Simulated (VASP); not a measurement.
## Fe: single point with PBEsol

Fe:

```
CELL_PARAMETERS angstrom
0.00000 0.00000 3.79700
2.34700 0.00000 0.00000
0.00000 4.06512 0.00000
ATOMIC_POSITIONS crystal
Fe 0.25000 0.00000 0.33333
Fe 0.25000 0.50000 0.83333
Fe 0.75000 0.50000 0.16667
Fe 0.75000 0.00000 0.66667
```

This isn't the form of Fe at room conditions, which is bcc.

```yaml
Program: VASP 6.6.1
Task: single point
Functional: PBEsol
Potentials_or_basis: VASP PAW PBE potentials, release 64 (Fe)
Cutoff: 520 eV
k_mesh: 7 × 11 × 7
Occupations: fermi-dirac, width 0.1 eV
Spin: no spin polarisation
```

```
Pressure               : 30.9 GPa
Largest force          : 0.012 eV/Å
Band gap on the k mesh : zero (bands 16 and 17 overlap by 2.07 eV)
```

Forces in eV/Å, atoms in the order of the input:
```
Fe   0.000  0.012  0.000
Fe   0.000  0.012  0.000
Fe   0.000 -0.012  0.000
Fe   0.000 -0.012  0.000
```

Stress tensor (GPa, compression positive):
```
35.28  0.00  0.00
 0.00 35.20  0.00
 0.00  0.00 22.36
```

Levels at points of the mesh, in eV from the Fermi level:
```csv
k point,band 12,band 13,band 14,band 15,band 16,band 17,band 18,band 19,band 20,band 21
"(0.00, 0.00, 0.00)",-1.43,-1.43,-1.35,-0.87,-0.87,0.25,0.85,0.86,1.08,1.24
```

Wall time 26 s on 1 thread of Intel(R) Xeon(R) 6975P-C (Granite Rapids) (shared host), peak memory 0.18 GiB.

Caveat: the cell stands under pressure; the PAW data sets were made with another functional, which shifts forces and pressure a little; the run has no spin polarisation. Spin polarisation is off, so any magnetic state and its effect on volume and gap are missing.
